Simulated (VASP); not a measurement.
TiMoSe4:

```xyz
6
Lattice="0.0000 4.3089 4.3089 4.3089 0.0000 4.3089 4.3089 4.3089 0.0000" Properties=species:S:1:pos:R:3 pbc="T T T"
Ti    0.0000    0.0000    0.0000
Mo    2.1544    2.1544    2.1544
Se    3.2317    3.2317    5.3860
Se    5.3860    5.3860    5.3860
Se    3.2317    5.3860    3.2317
Se    5.3860    3.2317    3.2317
```

The cell was generated, and may not be a known phase.

| Property | Result |
| --- | --- |
| Program | VASP 6.6.1 |
| Task | relaxation of cell and atoms |
| Functional | PBE |
| Potentials or basis | VASP PAW PBE potentials, release 64 (Ti_sv, Mo_sv, Se) |
| Cutoff | 500 eV |
| k mesh | 4 × 4 × 4 |
| Occupations | gaussian, width 0.1 eV |
| Spin | collinear spin |
| Starting moments | [1.0, -1.0, 0.0, 0.0, 0.0, 0.0] μB |

At the start: pressure -7.7 GPa; volume 26.67 Å³/atom.

How do energy, volume and symmetry change on relaxing?

Over 4 steps the energy falls by 186.3 meV/atom and the volume is 20.15 Å³/atom (-24.4 %); space group F-43m (No. 216, to 0.1 Å) before and after; moment 0.89 μB per cell.

Step by step:
| step | energy change (eV) | largest force (eV/Å) | pressure (GPa) | volume (Å³) |
| --- | --- | --- | --- | --- |
| 1 | 0.0000 | 0.0111 | -7.75 | 160.00 |
| 2 | -1.0066 | 0.0226 | -3.08 | 131.96 |
| 3 | -1.1133 | 0.0377 | -0.65 | 123.05 |
| 4 | -1.1175 | 0.0377 | 0.02 | 120.93 |

Final structure:
```xyz
6
Lattice="0.0000 3.9249 3.9249 3.9249 0.0000 3.9249 3.9249 3.9249 0.0000" Properties=species:S:1:pos:R:3 pbc="T T T"
Ti    7.8499    7.8499    7.8499
Mo    1.9625    1.9625    1.9625
Se    2.9434    2.9434    4.9065
Se    4.9065    4.9065    4.9065
Se    2.9434    4.9065    2.9434
Se    4.9065    2.9434    2.9434
```

Caveat: the volume moved by over 15 % at a fixed basis, so the end points are rough.

Cost: the PBE cell relaxation behind this (6 atoms in its input) took 14 min of wall time on one MPI rank of virtual AMD Turin. Launch command: `mpirun -np 1 vasp_std > vasp.out`. The host was shared, so the time is rough.
